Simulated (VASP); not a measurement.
MgSe:

```
CELL_PARAMETERS angstrom
0.00000 2.73628 2.73628
2.73628 0.00000 2.73628
2.73628 2.73628 0.00000
ATOMIC_POSITIONS crystal
Mg 0.00000 0.00000 0.00000
Se 0.50000 0.50000 0.50000
```

Program: VASP 6.6.1. Alike in all runs: task single point; potentials or basis VASP PAW PBE potentials, release 64 (Mg, Se); no spin polarisation; cell as given.

Question: Order these runs on this cell by their band gap on the k mesh, lowest first.
A. level PBE-based global hybrid with 75 % exact exchange; k mesh 4 × 4 × 4; cutoff (eV) 520; smearing gaussian 0.01 eV; grid for exact exchange (PRECFOCK) Normal; share of exact exchange 0.75
B. level PBE-based screened hybrid with 50 % exact exchange; k mesh 4 × 4 × 4; cutoff (eV) 520; smearing gaussian 0.01 eV; grid for exact exchange (PRECFOCK) Normal; share of exact exchange 0.5; screening parameter 0.5 1/Å
C. level PBE; k mesh 6 × 6 × 6; cutoff (eV) 600; smearing gaussian 0.2 eV
D. level PBE-based screened hybrid with 35 % exact exchange; k mesh 4 × 4 × 4; cutoff (eV) 520; smearing gaussian 0.01 eV; grid for exact exchange (PRECFOCK) Normal; share of exact exchange 0.35; screening parameter 0.5 1/Å

Answer: C (1.78 eV), D (2.32 eV), B (2.57 eV), A (6.80 eV).

Caveats: some runs use coarse meshes.

A k mesh can miss the band edges.

Cost: 4 timed runs behind this (inputs of 2 atoms) took 8.3 s to 2.1 min of wall time each, on one MPI rank of Intel Xeon Platinum 8259CL (Skylake/Cascade Lake). Among them: PBE single point, 8.3 s. Launch command: `mpirun -np 1 vasp_std > vasp.out`. The hosts were shared, so the times are rough.
